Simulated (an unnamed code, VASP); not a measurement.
Al: VASP beside the unnamed code

Contents of POSCAR:

```
Al
1.0
    3.8101767369      0.0000000000     -0.0015066218
    0.0000000000      3.8101770348      0.0000000000
   -1.9059233496      0.0000000000      2.0978312635
Al
2
Direct
    0.0000000000      0.0000000000      0.0000000000
    0.5000000000      0.5000000000      0.0000000000
```

The input INCAR.step1:

```
SYSTEM = Al
PREC = Accurate
ENCUT = 520
ISMEAR = 0
SIGMA = 0.1
LREAL = .False.
LASPH = .True.
NELM = 60
NBANDS = 10
GGA = PE
ALGO = Normal
EDIFF = 1E-4
LWAVE = .True.
LCHARG = .False.
```

Contents of INCAR.step2:

```
SYSTEM = Al
PREC = Accurate
ENCUT = 520
EDIFF = 1E-6
ISMEAR = 0
SIGMA = 0.1
LREAL = .False.
LASPH = .True.
NELM = 60
ALGO = Normal
ISIF = 2
LWAVE = .False.
LCHARG = .False.
METAGGA = R2SCAN
LMIXTAU = .True.
NBANDS = 10
ISTART = 1
```

The input KPOINTS:

```
Automatic mesh
0
Gamma
  9 9 16
  0 0 0
```

Input for the unnamed code:

```yaml
crystal:
  lattice:
    - [3.8101767369, 0.0, -0.0015066218]
    - [0.0, 3.8101770348, 0.0]
    - [-1.9059233496, 0.0, 2.0978312635]
  atoms:
    - { symbol: Al, position: [0.0, 0.0, 0.0] }
    - { symbol: Al, position: [0.5, 0.5, 0.0] }
basis:
  ecutwfc: 500
kpoints:
  mp_grid: { grid: [9, 9, 16] }
hamiltonian:
  xc: r2scan
scf:
  occupations: { method: gaussian, width: 0.1 }
output:
  forces: true
  stress: true
  eigenvalues: true
```

Change from the starting cell: band edges of the strained film's bulk.

Alike in both runs: task single point; functional r2SCAN; k mesh 9 × 9 × 16; occupations gaussian, width 0.1 eV; no spin polarisation.

|  | VASP | unnamed code |
| --- | --- | --- |
| version | VASP 6.6.1 | unnamed code |
| potentials or method | VASP PAW PBE potentials, release 64 (Al) | scalar-relativistic, plane waves, PAW |
| plane-wave cutoff (eV) | 520 | 500 |
| valence electrons in the cell | 6 | 6 |

The unnamed code gave:

| Quantity | Value |
| --- | --- |
| gap on the k mesh at the Fermi level (eV) | none |
| pressure (GPa) | 5.5 |
| traceless stress, the component that is largest in VASP (GPa) | -5.54 |

Q: Which values does VASP return?

A: gap on the k mesh at the Fermi level (eV): none; pressure (GPa): 5.2; traceless stress, the component that is largest in VASP (GPa): -5.54.

VASP's potentials were made for PBE, not for r2SCAN. A gap of «none» marks a metal or a gap that the smearing closes.

Time and hardware:

- unnamed code: 2.4 s of wall time on 8 threads of an Intel Xeon at 2.7 GHz, started by `dft run input.yaml --threads 8 --pin off --max-ram 20480MiB --backend cpu --events-out ev --progress --plain --runs-dir out`.

Each time is that of a single run on a shared host, so it is rough. A time includes anything else that the run computed. The unnamed code was a development build.
